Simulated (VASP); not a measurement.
Input of a VASP 6.6.1 run:

The input POSCAR:

```
LaAgS2
1.0
    2.1300357316      1.2297767030      5.9292429295
   -2.1300357316      1.2297767030      5.9292429295
    0.0000000000     -2.4595534060      5.9292429295
Ag La S
1 1 2
Direct
    0.9893098406     -0.0002172216      0.0016507305
    0.5200904393      0.4972434047      0.4930539250
    0.2139300746      0.2802261456      0.2494793590
    0.7349922658      0.7324481770      0.7750618730
```

File INCAR.step1:

```
PREC = Accurate
ENCUT = 520
ISMEAR = -1
SIGMA = 0.039
LREAL = False
LASPH = True
NELM = 60
NBANDS = 25
GGA = PE
ALGO = Normal
EDIFF = 1E-4
LWAVE = True
LCHARG = False
```

Contents of INCAR.step2:

```
PREC = Accurate
ENCUT = 520
EDIFF = 1E-7
ISMEAR = -1
SIGMA = 0.039
LREAL = False
LASPH = True
NELM = 60
ALGO = Normal
ISIF = 2
LWAVE = False
LCHARG = False
METAGGA = R2SCAN
LMIXTAU = True
NBANDS = 25
ISTART = 1
```

File KPOINTS:

```
regular mesh
0
Gamma
  4 4 4
```

Potentials or basis: VASP PAW PBE potentials, release 64 (Ag, La, S).

Launch:

```console
$ cat potpaw_PBE.64/Ag/POTCAR potpaw_PBE.64/La/POTCAR potpaw_PBE.64/S/POTCAR > POTCAR
$ cp INCAR.step1 INCAR
$ mpirun -np 1 vasp_std > vasp.out
$ cp INCAR.step2 INCAR
$ mpirun -np 1 vasp_std > vasp.out
```

Question: What does it give for the pressure?

Answer: 1.1 GPa.

Question: Estimate the band gap on the k mesh.

Answer: 2.56 eV (least direct gap 2.63 eV).

Question: Predict the largest force.

Answer: 1.249 eV/Å.

Stress tensor (GPa, compression positive):
```
 0.90  1.72  2.21
 1.72  1.48 -0.47
 2.21 -0.47  0.97
```

Caveat: the k points lie up to 0.43 Å⁻¹ apart; the PAW data sets were made with another functional, which shifts forces and pressure a little; spin-orbit coupling is left out, which moves the levels of the heavy elements. A k mesh can miss the band edges.

Timing: the r2SCAN single point behind this (4 atoms in its input) needed 5.9 min of wall time on one MPI rank of Intel Xeon 6975P-C (Granite Rapids). The host was shared with other jobs.
